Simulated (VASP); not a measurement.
# AcCuGe (P-6m2) in VASP: further runs, part 2 of 2

VASP 6.6.1.

## Step 3: Relaxation of shape and atoms at fixed volume, PBEsol

INCAR

```
PREC = Accurate ; ENCUT = 600
EDIFF = 1E-6 ; ISMEAR = 0
SIGMA = 0.05 ; LREAL = False
LASPH = True ; NELM = 100
ALGO = Normal ; ISIF = 4
LWAVE = False ; LCHARG = False
GGA = PS ; IBRION = 2
NSW = 60 ; EDIFFG = -0.01
```

KPOINTS

```
regular mesh
0
Gamma
  8 8 8
```

POSCAR

```
AcCuGe
1.0
    4.2739277162      0.0000000000      0.0000000000
   -2.1369638581      3.7013299761      0.0000000000
    0.0000000000      0.0000000000      4.3497756961
Ac Cu Ge
1 1 1
Direct
    0.0000000000      0.0000000000      0.0000000000
    0.6666666667      0.3333333333      0.5000000000
    0.3333333333      0.6666666667      0.5000000000
```

Potentials or basis: VASP PAW PBE potentials, release 64 (Ac, Cu, Ge_d).

Started as:

```sh
> cat potpaw_PBE.64/Ac/POTCAR potpaw_PBE.64/Cu/POTCAR potpaw_PBE.64/Ge_d/POTCAR > POTCAR
> mpirun -np 1 vasp_std > vasp.out
```

OUTCAR:

```text
PREC = Accurate
   ENCUT = 600
   EDIFF = 1E-6
   ISMEAR = 0
   LREAL = False
   LASPH = True
   NELM = 100
   ISIF = 4
   GGA = PS
   IBRION = 2
   NSW = 60
   EDIFFG = -0.01

 ion  position               nearest neighbor table
   1  0.000  0.000  0.000-   3 3.29   3 3.29   3 3.29   3 3.29   3 3.29   3 3.29
   2  0.667  0.333  0.500-   3 2.47   3 2.47   3 2.47
   3  0.333  0.667  0.500-   2 2.47   2 2.47   2 2.47   1 3.29   1 3.29   1 3.29   1 3.29   1 3.29
                             1 3.29

  LATTYP: Found a hexagonal cell.
 ALAT       =     4.2739277162
 C/A-ratio  =     1.0177466689

  Lattice vectors:

 A1 = (   4.2739277162,   0.0000000000,   0.0000000000)
 A2 = (  -2.1369638581,   3.7013299761,   0.0000000000)
 A3 = (   0.0000000000,   0.0000000000,   4.3497756961)

Analysis of symmetry for initial positions (statically):
=====================================================================
 Subroutine PRICEL returns:
 Original cell was already a primitive cell.

 Routine SETGRP: Setting up the symmetry group for a
 hexagonal supercell.

[... 175 lines left out ...]
  Direction    XX          YY          ZZ          XY          YZ          ZX
  --------------------------------------------------------------------------------------
  -------------------------------------------------------------------------------------
  Total        0.1504681      0.1504681      0.2764320      0.0000000     -0.0000000      0.0000000
  in kB        3.5035082      3.5035082      6.4364591      0.0000000     -0.0000000      0.0000000
  external PRESSURE =       4.4811585 kB  Pullay stress =       0.0000000 kB
[... 61 lines left out ...]
--------------------------------------- Ionic step        3  -------------------------------------------

 number of electron      36.0000020 magnetization

 Free energy of the ion-electron system (eV)
  ---------------------------------------------------
  ext. energy  EPLUGINS =         0.00000000
  ---------------------------------------------------
  free energy    TOTEN  =       -15.52301730 eV

  energy without entropy =      -15.52118630  energy(sigma->0) =      -15.52210180

 E-fermi :   6.8546     XC(G=0): -10.9441

 val. band max:        6.8510662799   @ k =   0.5000   0.0000   0.1250
 cond. band min:       6.8801053918   @ k =   0.3750   0.0000   0.0000
 fundamental gap:      0.0290391118
 Fermi energy:         6.8545691991

 k-point     1 :       0.0000    0.0000    0.0000
  band No.  band energies     occupation
      1     -28.0097      2.00000
      2     -16.7047      2.00000
      3     -16.7047      2.00000
      4     -16.7020      2.00000
      5     -16.6993      2.00000
      6     -16.6993      2.00000
[... 589 lines left out ...]
     21      10.5209      0.00000
     22      10.6800      0.00000

 [... further k-points ...]

------------------------ aborting loop because EDIFF is reached ----------------------------------------

  FORCE on cell =-STRESS in cart. coord.  units (eV):
  Direction    XX          YY          ZZ          XY          YZ          ZX
  --------------------------------------------------------------------------------------
  -------------------------------------------------------------------------------------
  Total        0.1728747      0.1728747      0.1614912      0.0000000      0.0000000      0.0000000
  in kB        4.0252260      4.0252260      3.7601703      0.0000000      0.0000000      0.0000000
  external PRESSURE =       3.9368741 kB  Pullay stress =       0.0000000 kB
[... 18 lines left out ...]
  FREE ENERGIE OF THE ION-ELECTRON SYSTEM (eV)
  ---------------------------------------------------
  free  energy   TOTEN  =       -15.5230173003 eV

  energy  without entropy=      -15.5211862994  energy(sigma->0) =      -15.52210180

 reached required accuracy - stopping structural energy minimisation
```

CONTCAR:

```text
AcCuGe
   1.00000000000000
     4.2693305999383684    0.0000000000000000    0.0000000000000000
    -2.1346652999691842    3.6973487566328278    0.0000000000000000
    -0.0000000000000000   -0.0000000000000000    4.3591482147950398
  Ac              Cu              Ge
     1     1     1
Direct
     0.0000000000000000    0.0000000000000000    0.0000000000000000
     0.6666666667000030    0.3333333332999970    0.5000000000000000
     0.3333333332999970    0.6666666667000030    0.5000000000000000

  0.00000000E+00  0.00000000E+00  0.00000000E+00
  0.00000000E+00  0.00000000E+00  0.00000000E+00
  0.00000000E+00  0.00000000E+00  0.00000000E+00
```

It took 87 s on 1 thread of Intel Xeon 6975P-C (Granite Rapids), shared host; peak memory 0.31 GiB.

Results:

```yaml
Free_energy: -15.5230 eV
Energy_gained_by_relaxing: 0.0 meV/atom
Ionic_steps: 3
Pressure_after_relaxing: 0.4 GPa
Band_gap_on_the_k_mesh: zero (bands 18 and 19 overlap by 1.01 eV)
```

Step by step:
| step | energy change (eV) | largest force (eV/Å) | pressure (GPa) | volume (Å³) |
| --- | --- | --- | --- | --- |
| 1 | 0.0000 | 0.0000 | 0.45 | 68.81 |
| 2 | -0.0001 | 0.0000 | 0.45 | 68.81 |
| 3 | -0.0001 | 0.0000 | 0.39 | 68.81 |

Final structure:
```
CELL_PARAMETERS angstrom
4.26933 0.00000 0.00000
-2.13467 3.69735 0.00000
0.00000 0.00000 4.35915
ATOMIC_POSITIONS crystal
Ac 0.00000 0.00000 0.00000
Cu 0.66667 0.33333 0.50000
Ge 0.33333 0.66667 0.50000
```

Caveat: the PAW data sets were made with another functional, which shifts forces and pressure a little; spin-orbit coupling is left out, which moves the levels of the heavy elements.

## Step 4: Single point, PBEsol

This run uses another cell than the first one, of 25.85 Å³/atom.

INCAR

```
SYSTEM = AcCuGe
ALGO = Normal ; EDIFF = 1E-6
ENCUT = 520 ; GGA = PS
ISIF = 2 ; ISMEAR = 0
LASPH = .True. ; LCHARG = .False.
LREAL = .False. ; LWAVE = .False.
NBANDS = 25 ; NELM = 100
PREC = Accurate ; SIGMA = 0.05
```

KPOINTS

```
k-points
0
Gamma
  6 6 4
  0 0 0
```

POSCAR

```
AcCuGe
1.0
    4.3644325515      0.0000000000      0.0000000000
   -2.1822162757      3.7797094627      0.0000000000
    0.0000000000      0.0000000000      4.7003061921
Ac Cu Ge
1 1 1
Direct
    0.0000000000      0.0000000000      0.0000000000
    0.6666666667      0.3333333333      0.5000000000
    0.3333333333      0.6666666667      0.5000000000
```

Potentials or basis: VASP PAW PBE potentials, release 64 (Ac, Cu, Ge_d).

Started as:

```sh
> cat potpaw_PBE.64/Ac/POTCAR potpaw_PBE.64/Cu/POTCAR potpaw_PBE.64/Ge_d/POTCAR > POTCAR
> mpirun -np 1 vasp_std > vasp.out
```

OUTCAR:

```text
SYSTEM = AcCuGe
   EDIFF = 1E-6
   ENCUT = 520
   GGA = PS
   ISIF = 2
   ISMEAR = 0
   LASPH = .True.
   LREAL = .False.
   NELM = 100
   PREC = Accurate

 ion  position               nearest neighbor table
   1  0.000  0.000  0.000-
   2  0.667  0.333  0.500-   3 2.52   3 2.52   3 2.52
   3  0.333  0.667  0.500-   2 2.52   2 2.52   2 2.52

  LATTYP: Found a hexagonal cell.
 ALAT       =     4.3644325515
 C/A-ratio  =     1.0769570011

  Lattice vectors:

 A1 = (   4.3644325515,   0.0000000000,   0.0000000000)
 A2 = (  -2.1822162757,   3.7797094627,   0.0000000000)
 A3 = (   0.0000000000,   0.0000000000,   4.7003061921)

Analysis of symmetry for initial positions (statically):
=====================================================================
 Subroutine PRICEL returns:
 Original cell was already a primitive cell.

 Routine SETGRP: Setting up the symmetry group for a
 hexagonal supercell.

[... 158 lines left out ...]
  ext. energy  EPLUGINS =         0.00000000
  ---------------------------------------------------
  free energy    TOTEN  =       -15.27598837 eV

  energy without entropy =      -15.26572240  energy(sigma->0) =      -15.27085538

 E-fermi :   5.8324     XC(G=0): -10.3766

 val. band max:        5.8307557851   @ k =   0.0000   0.0000   0.0000
 cond. band min:       5.8343513583   @ k =   0.1667   0.0000   0.5000
 fundamental gap:      0.0035955732
 Fermi energy:         5.8324333659

 k-point     1 :       0.0000    0.0000    0.0000
  band No.  band energies     occupation
      1     -29.4845      2.00000
      2     -17.8263      2.00000
      3     -17.8263      2.00000
      4     -17.8195      2.00000
      5     -17.8177      2.00000
      6     -17.8177      2.00000
[... 577 lines left out ...]
     24      10.6364      0.00000
     25      10.7369      0.00000

------------------------ aborting loop because EDIFF is reached ----------------------------------------

  FORCE on cell =-STRESS in cart. coord.  units (eV):
  Direction    XX          YY          ZZ          XY          YZ          ZX
  --------------------------------------------------------------------------------------
  -------------------------------------------------------------------------------------
  Total       -2.8647228     -2.8647228     -3.8043031     -0.0000000      0.0000000      0.0000000
  in kB      -59.1944287    -59.1944287    -78.6091924     -0.0000000      0.0000000      0.0000000
  external PRESSURE =     -65.6660166 kB  Pullay stress =       0.0000000 kB

 VOLUME and BASIS-vectors are now :
 -----------------------------------------------------------------------------
  energy-cutoff  :      520.00
  volume of cell :       77.54
      direct lattice vectors                 reciprocal lattice vectors
     4.364432552  0.000000000  0.000000000     0.229124861  0.132285300  0.000000000
    -2.182216276  3.779709463  0.000000000     0.000000000  0.264570600  0.000000000
     0.000000000  0.000000000  4.700306192     0.000000000  0.000000000  0.212752097

 POSITION                                       TOTAL-FORCE (eV/Angst)
 -----------------------------------------------------------------------------------
      0.00000      0.00000      0.00000         0.000000     -0.000000      0.000000
      2.18222      1.25990      2.35015        -0.000000      0.000000      0.000000
     -0.00000      2.51981      2.35015         0.000000      0.000000      0.000000
 -----------------------------------------------------------------------------------
    total drift:                               -0.000003      0.000002     -0.000000

  FREE ENERGIE OF THE ION-ELECTRON SYSTEM (eV)
  ---------------------------------------------------
  free  energy   TOTEN  =       -15.2759883667 eV

  energy  without entropy=      -15.2657223961  energy(sigma->0) =      -15.27085538
```

OSZICAR:

```text
N       E                     dE             d eps       ncg     rms          rms(c)
DAV:   1     0.324600959254E+03    0.32460E+03   -0.16279E+04  1147   0.263E+03
DAV:   2     0.357299969604E+02   -0.28887E+03   -0.28148E+03  1074   0.566E+02
DAV:   3    -0.140895286614E+02   -0.49820E+02   -0.48777E+02  1354   0.181E+02
DAV:   4    -0.173728307257E+02   -0.32833E+01   -0.32678E+01  1908   0.483E+01
[... 10 lines left out ...]
DAV:  15    -0.152760061277E+02    0.11875E-03   -0.11505E-03  1594   0.355E-01    0.389E-02
DAV:  16    -0.152759933332E+02    0.12794E-04   -0.65254E-05  1820   0.115E-01    0.154E-02
DAV:  17    -0.152759898419E+02    0.34913E-05   -0.17771E-05  1329   0.235E-02    0.155E-02
DAV:  18    -0.152759882932E+02    0.15486E-05   -0.37862E-06  1243   0.294E-02    0.385E-03
DAV:  19    -0.152759883667E+02   -0.73472E-07   -0.85865E-07   886   0.630E-03
   1 F= -.15275988E+02 E0= -.15270855E+02  d E =-.102660E-01
```

stdout:

```text
POSCAR found type information on POSCAR AcCuGe
 POSCAR found :  3 types and       3 ions
 scaLAPACK will be used
 -----------------------------------------------------------------------------
|                                                                             |
|                                                                             |
|     You enforced a specific xc type in the INCAR file but a different       |
|     I HOPE YOU KNOW WHAT YOU ARE DOING!                                     |
|                                                                             |
 -----------------------------------------------------------------------------

 LDA part: xc-table for (Slater+PW92), standard interpolation
 POSCAR, INCAR and KPOINTS ok, starting setup
 FFT: planning ... GRIDC
 FFT: planning ... GRID_SOFT
 FFT: planning ... GRID
 WAVECAR not read
 entering main loop
```

Run time: 24 s. Hardware: 1 thread of Intel Xeon 6975P-C (Granite Rapids), shared host; peak memory 0.21 GiB.

Results:

```yaml
Free_energy: -15.2760 eV
Pressure: -6.6 GPa
Band_gap_on_the_k_mesh: zero (bands 18 and 19 overlap by 1.03 eV)
```

Caveat: the cell stands under tension; the PAW data sets were made with another functional, which shifts forces and pressure a little; spin-orbit coupling is left out, which moves the levels of the heavy elements.

## Step 5: Single point, PBEsol (24.63 Å³/atom)

This run uses another cell than the first one, of 24.63 Å³/atom.

INCAR

```
ALGO = Normal ; EDIFF = 1E-6
ENCUT = 520 ; GGA = PS
ISIF = 2 ; ISMEAR = 0
LASPH = T ; LCHARG = T
LELF = T ; LREAL = F
LVHAR = T ; LWAVE = F
NBANDS = 25 ; NELM = 100
PREC = Accurate ; SIGMA = 0.05
```

KPOINTS

```
k-points
0
Gamma
  6 6 4
```

POSCAR

```
AcCuGe
1.0
    4.3619336452      0.0000000000      0.0000000000
   -2.1809668226      3.7775453464      0.0000000000
    0.0000000000      0.0000000000      4.4843577655
Ac Cu Ge
1 1 1
Direct
    0.0000000000      0.0000000000      0.0000000000
    0.6666666667      0.3333333333      0.5000000000
    0.3333333333      0.6666666667      0.5000000000
```

Started as:

```sh
> cat potpaw_PBE.64/Ac/POTCAR potpaw_PBE.64/Cu/POTCAR potpaw_PBE.64/Ge_d/POTCAR > POTCAR
> mpirun -np 1 vasp_std > vasp.out
```

Wall time 22 s (1 thread of Intel Xeon 6975P-C (Granite Rapids), shared host); peak memory 0.22 GiB.

It converged, with:

| Item | Value |
| --- | --- |
| Free energy | -15.4255 eV |
| Pressure | -4.4 GPa |
| Band gap on the k mesh | zero (bands 18 and 19 overlap by 0.97 eV) |

Stress tensor (GPa, compression positive):
```
-4.22  0.00  0.00
 0.00 -4.22  0.00
 0.00  0.00 -4.80
```

Levels at points of the mesh, in eV from the Fermi level:
```tsv
k point	band 15	band 16	band 17	band 18	band 19	band 20	band 21	band 22
(0.00, 0.00, 0.00)	-2.88	-0.14	-0.14	0.00	0.01	0.84	3.78	3.78
(0.50, 0.00, 0.00)	-2.94	-2.80	-0.67	-0.37	-0.03	2.60	3.55	3.55
(0.00, 0.00, 0.50)	-2.93	-2.75	0.95	0.95	1.99	1.99	2.03	2.03
(0.50, 0.00, 0.50)	-2.79	-2.63	-1.57	-1.41	0.36	2.82	4.60	4.91
```

Caveat: the cell stands under tension; the PAW data sets were made with another functional, which shifts forces and pressure a little; spin-orbit coupling is left out, which moves the levels of the heavy elements.

## Step 6: Overview

| task | cell | k mesh | cutoff (eV) | gap on the mesh (eV) | pressure (GPa) |
| --- | --- | --- | --- | --- | --- |
| single point | a = 4.267, b = 4.267, c = 4.364 Å, angles 90.0, 90.0, 120.0°, 3 atoms | 8 × 8 × 8 | 520 | none | 0.4 |
| relaxation of shape and atoms at fixed volume | relaxed from a = 4.274, b = 4.274, c = 4.350 Å, angles 90.0, 90.0, 120.0°, 3 atoms | 8 × 8 × 8 | 600 | none | 0.4 |
| single point | a = 4.364, b = 4.364, c = 4.700 Å, angles 90.0, 90.0, 120.0°, 3 atoms | 6 × 6 × 4 | 520 | none | -6.6 |
| single point | a = 4.362, b = 4.362, c = 4.484 Å, angles 90.0, 90.0, 120.0°, 3 atoms | 6 × 6 × 4 | 520 | none | -4.4 |

Alike in all rows: level PBEsol; potentials or basis VASP PAW PBE potentials, release 64 (Ac, Cu, Ge_d); no spin polarisation; smearing gaussian 0.05 eV.

Caveats: the PAW data sets were made with another functional, which shifts forces and pressure a little; spin-orbit coupling is left out, which moves the levels of the heavy elements; the cell stands under tension (at least some runs).

Total energies depend on the potentials used, so only differences within one code and one set of settings carry meaning.

The gap in the log of VASP goes by the Fermi energy; the results here count the filled bands.